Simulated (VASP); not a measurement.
# Ni (Fm-3m) in VASP: further runs

The runs below take Ni through single point, with PBE.

Program: VASP 6.6.1. These are calculated values, not measurements. Logs are shortened: lines on timing, memory, paths and dates and some standing lists are left out, and cuts for length are marked.

**1. The cell of the first run**

It takes space group Fm-3m (No. 225, cubic). Conventional cell: a = 3.615 Å, b = 3.615 Å, c = 3.615 Å, α = 90.00°, β = 90.00°, γ = 90.00°. Within 3.4 Å of Ni (site symmetry m-3m) lie 12 Ni at 2.56 Å.

**2. Single point, PBE**

INCAR

```
SYSTEM = Ni
ALGO = Normal ; EDIFF = 1E-6
ENCUT = 520 ; GGA = PE
ISIF = 2 ; ISMEAR = -1
LASPH = .True. ; LCHARG = .False.
LREAL = .False. ; LWAVE = .False.
NBANDS = 17 ; NELM = 100
PREC = Accurate ; SIGMA = 0.1
```

KPOINTS

```
k-points
0
Gamma
  14 14 7
  0 0 0
```

POSCAR

```
Ni
1.0
    0.0000000000      1.8075000000      1.8075000000
    1.8075000000      0.0000000000      1.8075000000
    3.6150000000      3.6150000000      0.0000000000
Ni
2
Direct
    0.0000000000      0.0000000000      0.0000000000
    0.0000000000      0.0000000000      0.5000000000
```

Potentials or basis: VASP PAW PBE potentials, release 64 (Ni).

Run with:

```
$ cat potpaw_PBE.64/Ni/POTCAR > POTCAR
$ mpirun -np 1 vasp_std > vasp.out
```

OUTCAR:

```text
SYSTEM = Ni
   EDIFF = 1E-6
   ENCUT = 520
   GGA = PE
   ISIF = 2
   ISMEAR = -1
   LASPH = .True.
   LREAL = .False.
   NELM = 100
   PREC = Accurate

 ion  position               nearest neighbor table
   1  0.000  0.000  0.000-   2 2.56   2 2.56   2 2.56   2 2.56   2 2.56   2 2.56
   2  0.000  0.000  0.500-   1 2.56   1 2.56   1 2.56   1 2.56   1 2.56   1 2.56

  LATTYP: Found a trigonal (rhomboedric) cell.
 ALAT       =     4.4274527101
 COS(alpha) =     0.8333333333

  Lattice vectors:

 A1 = (   3.6150000000,   1.8075000000,  -1.8075000000)
 A2 = (   1.8075000000,   1.8075000000,  -3.6150000000)
 A3 = (   1.8075000000,   3.6150000000,  -1.8075000000)

Analysis of symmetry for initial positions (statically):
=====================================================================
 Subroutine PRICEL returns following result:

  LATTYP: Found a face centered cubic cell.
 ALAT       =     3.6150000000

  Lattice vectors:

 A1 = (   0.0000000000,   1.8075000000,   1.8075000000)
 A2 = (   1.8075000000,   0.0000000000,   1.8075000000)
 A3 = (   1.8075000000,   1.8075000000,   0.0000000000)

   2 primitive cells build up your supercell.

 Routine SETGRP: Setting up the symmetry group for a
 trigonal (rhombohedral) supercell.

 Subroutine GETGRP returns: Found 12 space group operations
 (whereof 12 operations were pure point group operations)
 out of a pool of 12 trial point group operations.

The static configuration has the point symmetry D_3d.

Analysis of symmetry for dynamics (positions and initial velocities):
=====================================================================
 Subroutine PRICEL returns following result:

  LATTYP: Found a face centered cubic cell.
 ALAT       =     3.6150000000

  Lattice vectors:

 A1 = (   0.0000000000,   1.8075000000,   1.8075000000)
 A2 = (   1.8075000000,   0.0000000000,   1.8075000000)
 A3 = (   1.8075000000,   1.8075000000,   0.0000000000)

   2 primitive cells build up your supercell.

 Routine SETGRP: Setting up the symmetry group for a
 trigonal (rhombohedral) supercell.

 Subroutine GETGRP returns: Found 12 space group operations
 (whereof 12 operations were pure point group operations)
 out of a pool of 12 trial point group operations.

The dynamic configuration has the point symmetry D_3d.

 Subroutine INISYM returns: Found 12 space group operations
[... 102 lines left out ...]
   NGX,Y,Z   is equivalent  to a cutoff of  13.01, 13.01, 13.01 a.u.
   NGXF,Y,Z  is equivalent  to a cutoff of  26.01, 26.01, 26.01 a.u.
 SYSTEM =  Ni
   PREC   = accura    normal or accurate (medium, high low for compatibility)
   ISTART =      0    job   : 0-new  1-cont  2-samecut
   ICHARG =      2    charge: 1-file 2-atom 10-const
   ISPIN  =      1    spin polarized calculation?
   LNONCOLLINEAR =      F non collinear calculations
   LSORBIT =      F    spin-orbit coupling
   LASPH  =      T    aspherical Exc in radial PAW
   ENCUT  =  520.0 eV  38.22 Ry    6.18 a.u.   4.75  4.75  9.51*2*pi/ulx,y,z
   NELM   =    100;   NELMIN=  2; NELMDL= -5     # of ELM steps
   EDIFF  = 0.1E-05   stopping-criterion for ELM
   LREAL  =      F    real-space projection
   EDIFFG = 0.1E-04   stopping-criterion for IOM
   NSW    =      0    number of steps for IOM
   IBRION =     -1    ionic relax: 0-MD 1-quasi-New 2-CG
   NFREE  =      0    steps in history (QN), initial steepest desc. (CG)
   ISIF   =      2    stress and relaxation
   ISYM   =      2    0-nonsym 1-usesym 2-fastsym
   POTIM  = 0.5000    time-step for ionic-motion
   TEBEG  =    0.0;   TEEND  =   0.0 temperature during run
   PSTRESS=    0.0 pullay stress
   NELECT =      20.0000    total number of electrons
   NUPDOWN=      -1.0000    fix difference up-down
   EMIN   =  10.00;   EMAX   =-10.00  energy-range for DOS
   EFERMI =   0.00;   METHOD = LEGACY
   ISMEAR =    -1;   SIGMA  =   0.10  broadening in eV -4-tet -1-fermi 0-gaus
   EFERMI_NEDOS =   21; number of points for ismear=-14 and -15
   IALGO  =     38    algorithm
   IMIX   =      4    mixing-type and parameters
     AMIX     =   0.40;   BMIX     =  1.00
     AMIX_MAG =   1.60;   BMIX_MAG =  1.00
  volume/ion in A,a.u.               =      11.81        79.70
  Fermi-wavevector in a.u.,A,eV,Ry     =   1.548769  2.926748 32.636078  2.398684
  Thomas-Fermi vector in A             =   2.653671
   LORBIT       =      0    0 simple, 1 ext, 2 COOP (PROOUT), +10 PAW based schemes
   GGA     = PE    functional components
   LHFCALC =     F    Hartree Fock is set to
   AEXX    =    0.0000 exact exchange contribution
   IVDW    =     0    specifies the selected vdW correction
   LEPSILON=     F    determine dielectric tensor
   LRPA    =     F    only Hartree local field effects (RPA)
 non-spin polarized calculation
  energy-cutoff  :      520.00
  volume of cell :       23.62
 maximum number of plane-waves:       663
   NGX =  9   NGY =  9   NGZ = 19

 number of electron      19.9999978 magnetization

 Free energy of the ion-electron system (eV)
  ---------------------------------------------------
  ext. energy  EPLUGINS =         0.00000000
  ---------------------------------------------------
  free energy    TOTEN  =       -10.84456232 eV

  energy without entropy =      -10.65559515  energy(sigma->0) =      -10.75007873

 E-fermi :   8.0852     XC(G=0): -12.7769

 val. band max:        8.0851433810   @ k =  -0.2143   0.3571   0.1429
 cond. band min:       8.0872775648   @ k =   0.4286   0.1429   0.1429
 fundamental gap:      0.0021341838
 Fermi energy:         8.0851714891

 k-point     1 :       0.0000    0.0000    0.0000
  band No.  band energies     occupation
      1      -0.2088      2.00000
      2       4.0918      2.00000
      3       6.3883      2.00000
      4       6.3883      2.00000
      5       6.4273      2.00000
      6       6.4273      2.00000
[... 457 lines left out ...]
      4       5.8143      2.00000
      5       6.0518      2.00000
      6       6.5950      2.00000
[... 9 lines left out ...]
     16      25.1035      0.00000
     17      28.1920      0.00000

 [... further k-points ...]
[... 5 lines left out ...]
  --------------------------------------------------------------------------------------
  -------------------------------------------------------------------------------------
  Total       -1.9888793     -1.9888793     -1.9888793     -0.0000119      0.0000119      0.0000119
  in kB     -134.9037752   -134.9037752   -134.9037752     -0.0008046      0.0008046      0.0008046
  external PRESSURE =    -134.9037752 kB  Pullay stress =       0.0000000 kB

 VOLUME and BASIS-vectors are now :
 -----------------------------------------------------------------------------
  energy-cutoff  :      520.00
  volume of cell :       23.62
      direct lattice vectors                 reciprocal lattice vectors
     0.000000000  1.807500000  1.807500000    -0.276625173  0.276625173  0.276625173
     1.807500000  0.000000000  1.807500000     0.276625173 -0.276625173  0.276625173
     3.615000000  3.615000000  0.000000000     0.138312586  0.138312586 -0.138312586

 POSITION                                       TOTAL-FORCE (eV/Angst)
 -----------------------------------------------------------------------------------
      0.00000      0.00000      0.00000         0.000000      0.000000     -0.000000
      1.80750      1.80750      0.00000         0.000000      0.000000      0.000000
 -----------------------------------------------------------------------------------
    total drift:                               -0.000000     -0.000000      0.000000

  FREE ENERGIE OF THE ION-ELECTRON SYSTEM (eV)
  ---------------------------------------------------
  free  energy   TOTEN  =       -10.8445623196 eV

  energy  without entropy=      -10.6555951469  energy(sigma->0) =      -10.75007873
```

OSZICAR:

```text
N       E                     dE             d eps       ncg     rms          rms(c)
DAV:   1     0.876450119940E+02    0.87645E+02   -0.93281E+03  5160   0.162E+03
DAV:   2    -0.978225211709E+01   -0.97427E+02   -0.91514E+02  4916   0.250E+02
DAV:   3    -0.128691401382E+02   -0.30869E+01   -0.30070E+01  5500   0.594E+01
DAV:   4    -0.129087516964E+02   -0.39612E-01   -0.39587E-01  6211   0.567E+00
DAV:   5    -0.129096630417E+02   -0.91135E-03   -0.91127E-03  5575   0.777E-01    0.129E+01
DAV:   6    -0.117480960230E+02    0.11616E+01   -0.12160E+01  5045   0.732E+01    0.950E+00
DAV:   7    -0.108736948165E+02    0.87440E+00   -0.28496E+00  5121   0.317E+01    0.197E+00
DAV:   8    -0.108486655150E+02    0.25029E-01   -0.15452E-02  7321   0.169E+00    0.650E-01
DAV:   9    -0.108445496797E+02    0.41158E-02   -0.10225E-03  7417   0.495E-01    0.658E-02
DAV:  10    -0.108445598326E+02   -0.10153E-04   -0.59812E-05  5122   0.714E-02    0.484E-02
DAV:  11    -0.108445623596E+02   -0.25270E-05   -0.32626E-06  5798   0.168E-02    0.275E-03
DAV:  12    -0.108445623196E+02    0.40015E-07   -0.23952E-07  2773   0.408E-03
   1 F= -.10844562E+02 E0= -.10750079E+02  d E =-.188967E+00
```

Run time: 24 s. Hardware: 1 thread of Intel Xeon 6975P-C (Granite Rapids), shared host; peak memory 0.17 GiB.

What came out:

```yaml
Free_energy: -10.8446 eV
Pressure: -13.5 GPa
Band_gap_on_the_k_mesh: zero (bands 10 and 11 overlap by 0.70 eV)
```

Caveat: the cell stands under tension; the run has no spin polarisation. Spin polarisation is off, so any magnetic state and its effect on volume and gap are missing.

(Continued in part 2 of 2.)
